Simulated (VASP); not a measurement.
# Cu (Fm-3m) in VASP: notebook, part 2 of 2

VASP 6.6.1. The steps go on from the part before.

## Step 3: Single point, PBE

This run uses another cell than the first one, of 11.96 Å³/atom.

INCAR reads:

```
PREC = Accurate
ENCUT = 600
EDIFF = 1E-6
ISMEAR = 0
SIGMA = 0.3
LREAL = False
LASPH = True
NELM = 120
ALGO = Normal
ISIF = 2
LWAVE = False
LCHARG = False
GGA = PE
NBANDS = 12
GGA_COMPAT = False
```

KPOINTS reads:

```
regular mesh
0
Gamma
  20 20 20
```

POSCAR reads:

```
Cu
1.0
    0.0000000000      1.8150302402      1.8150302402
    1.8150302402      0.0000000000      1.8150302402
    1.8150302402      1.8150302402      0.0000000000
Cu
1
Direct
    0.0000000000      0.0000000000      0.0000000000
```

Potentials or basis: VASP PAW PBE potentials, release 64 (Cu).

Launch:

```
> cat potpaw_PBE.64/Cu/POTCAR > POTCAR
> mpirun -np 1 vasp_std > vasp.out
```

OUTCAR:

```text
PREC = Accurate
   ENCUT = 600
   EDIFF = 1E-6
   ISMEAR = 0
   LREAL = False
   LASPH = True
   NELM = 120
   ISIF = 2
   GGA = PE

 ion  position               nearest neighbor table
   1  0.000  0.000  0.000-

  LATTYP: Found a face centered cubic cell.
 ALAT       =     3.6300604804

  Lattice vectors:

 A1 = (   0.0000000000,   1.8150302402,   1.8150302402)
 A2 = (   1.8150302402,   0.0000000000,   1.8150302402)
 A3 = (   1.8150302402,   1.8150302402,   0.0000000000)

Analysis of symmetry for initial positions (statically):
=====================================================================
 Subroutine PRICEL returns:
 Original cell was already a primitive cell.

 Routine SETGRP: Setting up the symmetry group for a
 face centered cubic supercell.

 Subroutine GETGRP returns: Found 48 space group operations
 (whereof 48 operations were pure point group operations)
 out of a pool of 48 trial point group operations.

The static configuration has the point symmetry O_h .

Analysis of symmetry for dynamics (positions and initial velocities):
=====================================================================
 Subroutine PRICEL returns:
 Original cell was already a primitive cell.

 Routine SETGRP: Setting up the symmetry group for a
 face centered cubic supercell.

 Subroutine GETGRP returns: Found 48 space group operations
 (whereof 48 operations were pure point group operations)
 out of a pool of 48 trial point group operations.

The dynamic configuration has the point symmetry O_h .

 Subroutine INISYM returns: Found 48 space group operations
 (whereof 48 operations are pure point group operations),
 and found     1 'primitive' translations

----------------------------------------------------------------------------------------

                                     Primitive cell

  volume of cell :      11.9586

  direct lattice vectors                    reciprocal lattice vectors
     0.000000000  1.815030240  1.815030240    -0.275477504  0.275477504  0.275477504
     1.815030240  0.000000000  1.815030240     0.275477504 -0.275477504  0.275477504
     1.815030240  1.815030240  0.000000000     0.275477504  0.275477504 -0.275477504

  length of vectors
     2.566840382  2.566840382  2.566840382     0.477141033  0.477141033  0.477141033

  position of ions in fractional coordinates (direct lattice)
     0.000000000  0.000000000  0.000000000

  ion indices of the primitive-cell ions
   primitive index   ion index
                 1           1

----------------------------------------------------------------------------------------

 KPOINTS: regular mesh

Automatic generation of k-mesh.
 Grid dimensions read from file:
 generate k-points for:   20   20   20

 Generating k-lattice:

  Cartesian coordinates                     Fractional coordinates (reciprocal lattice)
    -0.013773875  0.013773875  0.013773875     0.050000000  0.000000000  0.000000000
     0.013773875 -0.013773875  0.013773875     0.000000000  0.050000000  0.000000000
     0.013773875  0.013773875 -0.013773875     0.000000000  0.000000000  0.050000000

  Length of vectors
     0.023857052  0.023857052  0.023857052

  Shift w.r.t. Gamma in fractional coordinates (k-lattice)
     0.000000000  0.000000000  0.000000000

 Subroutine IBZKPT returns following result:
 ===========================================

 Found    256 irreducible k-points:

 Following reciprocal coordinates:
            Coordinates               Weight
  0.000000  0.000000  0.000000      1.000000
  0.050000  0.000000  0.000000      8.000000
  0.100000  0.000000  0.000000      8.000000
  0.150000  0.000000  0.000000      8.000000
  0.200000  0.000000  0.000000      8.000000
  0.250000  0.000000  0.000000      8.000000
[... 16 lines left out ...]
 -0.400000  0.050000  0.000000     24.000000
 -0.350000  0.050000  0.000000     24.000000
 [... further k-points ...]
   k-points           NKPTS =    256   k-points in BZ     NKDIM =    256   number of bands    NBANDS=     12
   number of dos      NEDOS =    301   number of ions     NIONS =      1
   total plane-waves  NPLWV =  13824
   dimension x,y,z NGX =    24 NGY =   24 NGZ =   24
   dimension x,y,z NGXF=    48 NGYF=   48 NGZF=   48
   ions per type =               1
   NGX,Y,Z   is equivalent  to a cutoff of  15.54, 15.54, 15.54 a.u.
   NGXF,Y,Z  is equivalent  to a cutoff of  31.09, 31.09, 31.09 a.u.
 SYSTEM =  unknown system
   PREC   = accura    normal or accurate (medium, high low for compatibility)
   ISTART =      0    job   : 0-new  1-cont  2-samecut
   ICHARG =      2    charge: 1-file 2-atom 10-const
   ISPIN  =      1    spin polarized calculation?
   LNONCOLLINEAR =      F non collinear calculations
   LSORBIT =      F    spin-orbit coupling
   LASPH  =      T    aspherical Exc in radial PAW
   ENCUT  =  600.0 eV  44.10 Ry    6.64 a.u.   5.13  5.13  5.13*2*pi/ulx,y,z
   NELM   =    120;   NELMIN=  2; NELMDL= -5     # of ELM steps
   EDIFF  = 0.1E-05   stopping-criterion for ELM
   LREAL  =      F    real-space projection
   EDIFFG = 0.1E-04   stopping-criterion for IOM
   NSW    =      0    number of steps for IOM
   IBRION =     -1    ionic relax: 0-MD 1-quasi-New 2-CG
   NFREE  =      0    steps in history (QN), initial steepest desc. (CG)
   ISIF   =      2    stress and relaxation
   ISYM   =      2    0-nonsym 1-usesym 2-fastsym
   POTIM  = 0.5000    time-step for ionic-motion
   TEBEG  =    0.0;   TEEND  =   0.0 temperature during run
   PSTRESS=    0.0 pullay stress
   NELECT =      11.0000    total number of electrons
   NUPDOWN=      -1.0000    fix difference up-down
   EMIN   =  10.00;   EMAX   =-10.00  energy-range for DOS
   EFERMI =   0.00;   METHOD = LEGACY
   ISMEAR =     0;   SIGMA  =   0.30  broadening in eV -4-tet -1-fermi 0-gaus
   EFERMI_NEDOS =   21; number of points for ismear=-14 and -15
   IALGO  =     38    algorithm
   IMIX   =      4    mixing-type and parameters
     AMIX     =   0.40;   BMIX     =  1.00
     AMIX_MAG =   1.60;   BMIX_MAG =  1.00
  volume/ion in A,a.u.               =      11.96        80.70
  Fermi-wavevector in a.u.,A,eV,Ry     =   1.592130  3.008689 34.489109  2.534878
  Thomas-Fermi vector in A             =   2.690563
   LORBIT       =      0    0 simple, 1 ext, 2 COOP (PROOUT), +10 PAW based schemes
   GGA     = PE    functional components
   LHFCALC =     F    Hartree Fock is set to
   AEXX    =    0.0000 exact exchange contribution
   IVDW    =     0    specifies the selected vdW correction
   LEPSILON=     F    determine dielectric tensor
   LRPA    =     F    only Hartree local field effects (RPA)
 non-spin polarized calculation
 Gauss-broadening in eV      SIGMA  =   0.30
  energy-cutoff  :      600.00
  volume of cell :       11.96
 maximum number of plane-waves:       415
 NGX is ok and might be reduce to    24

 number of electron      10.9999998 magnetization

 Free energy of the ion-electron system (eV)
  ---------------------------------------------------
  ext. energy  EPLUGINS =         0.00000000
  ---------------------------------------------------
  free energy    TOTEN  =        -3.73508531 eV

  energy without entropy =       -3.72225993  energy(sigma->0) =       -3.72867262

 E-fermi :   7.4382     XC(G=0): -12.6539

 val. band max:        7.3839312556   @ k =   0.5000   0.2500   0.1000
 cond. band min:       7.4497139204   @ k =   0.5000   0.3500   0.1500
 fundamental gap:      0.0657826648
 Fermi energy:         7.4381730079

 k-point     1 :       0.0000    0.0000    0.0000
  band No.  band energies     occupation
      1      -1.8249      2.00000
      2       4.4407      2.00000
      3       4.4407      2.00000
      4       4.4407      2.00000
      5       5.2467      2.00000
      6       5.2467      2.00000
      7      29.9258      0.00000
      8      32.4735      0.00000
      9      32.4735      0.00000
     10      32.4735      0.00000
     11      34.9554      0.00000
     12      34.9554      0.00000
[... 331 lines left out ...]
 k-point    24 :      -0.3500    0.0500    0.0000
  band No.  band energies     occupation
      1       1.9625      2.00000
      2       4.4668      2.00000
      3       4.5058      2.00000
      4       4.6433      2.00000
      5       5.5565      2.00000
      6       5.8353      2.00000
      7      14.6386      0.00000
      8      27.0815      0.00000
      9      29.4790      0.00000
     10      30.3869      0.00000
     11      32.7186      0.00000
     12      34.4393      0.00000

 [... further k-points ...]

------------------------ aborting loop because EDIFF is reached ----------------------------------------

  FORCE on cell =-STRESS in cart. coord.  units (eV):
  Direction    XX          YY          ZZ          XY          YZ          ZX
  --------------------------------------------------------------------------------------
  -------------------------------------------------------------------------------------
  Total        0.0473098      0.0473098      0.0473098     -0.0000000     -0.0000000     -0.0000000
  in kB        6.3384078      6.3384078      6.3384078     -0.0000000     -0.0000000     -0.0000000
  external PRESSURE =       6.3384078 kB  Pullay stress =       0.0000000 kB

 VOLUME and BASIS-vectors are now :
 -----------------------------------------------------------------------------
  energy-cutoff  :      600.00
  volume of cell :       11.96
      direct lattice vectors                 reciprocal lattice vectors
     0.000000000  1.815030240  1.815030240    -0.275477504  0.275477504  0.275477504
     1.815030240  0.000000000  1.815030240     0.275477504 -0.275477504  0.275477504
     1.815030240  1.815030240  0.000000000     0.275477504  0.275477504 -0.275477504

 POSITION                                       TOTAL-FORCE (eV/Angst)
 -----------------------------------------------------------------------------------
      0.00000      0.00000      0.00000         0.000000     -0.000000     -0.000000
 -----------------------------------------------------------------------------------
    total drift:                               -0.000000     -0.000000      0.000000

  FREE ENERGIE OF THE ION-ELECTRON SYSTEM (eV)
  ---------------------------------------------------
  free  energy   TOTEN  =        -3.7350853109 eV

  energy  without entropy=       -3.7222599258  energy(sigma->0) =       -3.72867262
```

OSZICAR:

```text
N       E                     dE             d eps       ncg     rms          rms(c)
DAV:   1     0.460003670291E+02    0.46000E+02   -0.58987E+03  6752   0.173E+03
DAV:   2    -0.310702840469E+01   -0.49107E+02   -0.45282E+02  6288   0.217E+02
DAV:   3    -0.462607310896E+01   -0.15190E+01   -0.15102E+01  7272   0.435E+01
DAV:   4    -0.463575186743E+01   -0.96788E-02   -0.96773E-02  6916   0.306E+00
DAV:   5    -0.463584185281E+01   -0.89985E-04   -0.89984E-04  7420   0.301E-01    0.768E+00
DAV:   6    -0.412808924084E+01    0.50775E+00   -0.14713E+01  7340   0.735E+01    0.401E+00
DAV:   7    -0.374725520076E+01    0.38083E+00   -0.23582E+00  7332   0.294E+01    0.569E-01
DAV:   8    -0.373674302779E+01    0.10512E-01   -0.46479E-03  7176   0.107E+00    0.308E-01
DAV:   9    -0.373508632388E+01    0.16567E-02   -0.10366E-02  7620   0.179E+00    0.315E-02
DAV:  10    -0.373508628634E+01    0.37533E-07   -0.47352E-05  9204   0.118E-01    0.770E-03
DAV:  11    -0.373508531087E+01    0.97548E-06   -0.54904E-07  5324   0.133E-02
   1 F= -.37350853E+01 E0= -.37286726E+01  d E =-.128254E-01
```

stdout:

```text
POSCAR found type information on POSCAR Cu
 POSCAR found :  1 types and       1 ions
 scaLAPACK will be used
 LDA part: xc-table for (Slater+PW92), standard interpolation
 POSCAR, INCAR and KPOINTS ok, starting setup
 FFT: planning ... GRIDC
 FFT: planning ... GRID_SOFT
 FFT: planning ... GRID
 WAVECAR not read
 entering main loop
```

Run time: 43 s. Hardware: 1 thread of AMD EPYC (Zen 3), shared host; peak memory 0.14 GiB.

What came out:

```
Free energy            : -3.7351 eV
Pressure               : 0.6 GPa
Band gap on the k mesh : zero (an odd number of electrons rules out a gap without spin polarisation)
```

Levels at points of the mesh, in eV from the Fermi level:
```
           k point  band 3  band 4  band 5  band 6  band 7  band 8  band 9  band 10
(0.00, 0.00, 0.00)   -3.00   -3.00   -2.19   -2.19   22.49   25.04   25.04    25.04
(0.50, 0.00, 0.00)   -3.03   -1.63   -1.63   -0.97    3.69   20.99   21.87    21.87
(0.50, 0.50, 0.00)   -1.65   -1.49   -1.49    1.50    7.02   12.98   12.98    17.44
```

Caveat: so wide a smearing shifts energies and pressures.

The gap in the log of VASP goes by the Fermi energy; the results here count the filled bands.